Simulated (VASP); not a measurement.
Wanted: the native input for a VASP 6.6.1 run.

| Property | Result |
| --- | --- |
| Task | single point |
| Functional | LDA |
| Potentials or basis | VASP PAW LDA potentials, release 64 (Si) |
| Cutoff | 520 eV |
| k mesh | 26 × 26 × 6 |
| Occupations | gaussian, width 0.15 eV |
| Spin | no spin polarisation |
| Dipole correction | no |
| Further INCAR settings | ALGO = Normal; EDIFF = 1e-06; NBANDS = 16 |

The structure of Si lies in POSCAR:

```
Si
1.0
   -2.6084914272      0.0000000000      0.0000000000
   -1.3042457136     -2.2590198415      0.0000000000
    0.0000000000      0.0000000000     10.6330448238
Si
4
Direct
    0.0000000000      0.0000000000      0.8132820245
    0.0000000000      0.0000000000      0.1161831464
    0.0000000000      0.0000000000      0.3485494391
    0.0000000000      0.0000000000      0.5809157318
```

This isn't the form of Si at room conditions, which is diamond.

This cell differs from its parent crystal: the distance across one plane changed.

The input as run:

INCAR

```
SYSTEM = Si
PREC = Accurate
ENCUT = 520
EDIFF = 1E-6
ISMEAR = 0
SIGMA = 0.15
LREAL = .False.
LASPH = .True.
NELM = 100
ALGO = Normal
ISIF = 2
LWAVE = .False.
LCHARG = .True.
GGA = CA
LELF = .True.
LVHAR = .True.
NBANDS = 16
```

KPOINTS

```
regular mesh
0
Gamma
  26 26 6
  0 0 0
```

Potentials or basis: VASP PAW LDA potentials, release 64 (Si).

The run is started by

```bash
$ cat potpaw_LDA.64/Si/POTCAR > POTCAR
$ mpirun -np 1 vasp_std > vasp.out
```

Results of the run:

| Quantity | Value |
| --- | --- |
| Pressure | -2.8 GPa |
| Largest force | 0.468 eV/Å |
| Band gap on the k mesh | zero (bands 8 and 9 overlap by 8.03 eV) |

Caveat: the cell differs from its parent crystal (the distance across one plane changed); the stress differs along the axes, from -7 to -1 GPa.

Wall time 2.8 min on 1 thread of AMD EPYC 9R14 (Zen 4), with other jobs on the host, peak memory 0.26 GiB.
